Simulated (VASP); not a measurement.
Write the native input for VASP 6.6.1 that does the following.

- Task: relaxation of the atoms
- Functional: r2SCAN
- Potentials or basis: VASP PAW PBE potentials, release 64 (Nb_sv, H)
- Cutoff: 520 eV
- k mesh: 13 × 13 × 13
- Occupations: fermi-dirac, width 0.1 eV
- Spin: no spin polarisation
- Dipole correction: no
- Further INCAR settings: ALGO = Normal; EDIFF = 1e-07; IBRION = 2; EDIFFG = -0.01; NSW = 50

Crystal: NbH2.

```xyz
3
Lattice="0.0000 2.3043 2.3043 2.3043 0.0000 2.3043 2.3043 2.3043 0.0000" Properties=species:S:1:pos:R:3 pbc="T T T"
Nb    0.0000    0.0000    0.0000
H     1.1521    1.1521    1.1521
H     3.4564    3.4564    3.4564
```

These files were run (other wordings do the same):

POSCAR

```
NbH2
1.0
    0.0000000000      2.3042705400      2.3042705400
    2.3042705400      0.0000000000      2.3042705400
    2.3042705400      2.3042705400      0.0000000000
Nb H
1 2
Direct
    0.0000000000      0.0000000000      0.0000000000
    0.2500000000      0.2500000000      0.2500000000
    0.7500000000      0.7500000000      0.7500000000
```

INCAR.step1

```
SYSTEM = NbH2
  PREC = Accurate
  ENCUT = 520
  ISMEAR = -1
  SIGMA = 0.1
  LREAL = .FALSE.
  LASPH = .TRUE.
  NELM = 60
  GGA = PE
  ALGO = Normal
  EDIFF = 1E-4
  LWAVE = .TRUE.
  LCHARG = .FALSE.
```

INCAR.step2

```
SYSTEM = NbH2
  PREC = Accurate
  ENCUT = 520
  EDIFF = 1E-7
  ISMEAR = -1
  SIGMA = 0.1
  LREAL = .FALSE.
  LASPH = .TRUE.
  NELM = 60
  ALGO = Normal
  ISIF = 2
  LWAVE = .FALSE.
  LCHARG = .FALSE.
  METAGGA = R2SCAN
  LMIXTAU = .TRUE.
  IBRION = 2
  NSW = 50
  EDIFFG = -0.01
  ISTART = 1
```

KPOINTS

```
regular mesh
0
G
  13 13 13
  0 0 0
```

Potentials or basis: VASP PAW PBE potentials, release 64 (Nb_sv, H).

The run is started by

```sh
$ cat potpaw_PBE.64/Nb_sv/POTCAR potpaw_PBE.64/H/POTCAR > POTCAR
$ cp INCAR.step1 INCAR
$ mpirun -np 1 vasp_std > vasp.out
$ cp INCAR.step2 INCAR
$ mpirun -np 1 vasp_std > vasp.out
```

Results of the run:

```yaml
Pressure_after_relaxing: -7.1 GPa
Band_gap_on_the_k_mesh: zero (an odd number of electrons rules out a gap without spin polarisation)
```

Caveat: the relaxation stopped at its first step, so nothing moved; the PAW data sets were made with another functional, which shifts forces and pressure a little; an odd number of electrons without spin polarisation forces a metal; a magnetic or distorted state may lie lower.

It took 56 s on 1 thread of Intel(R) Xeon(R) Platinum 8259CL CPU @ 2.50GHz (Skylake/Cascade Lake), on a shared host, peak memory 0.16 GiB.
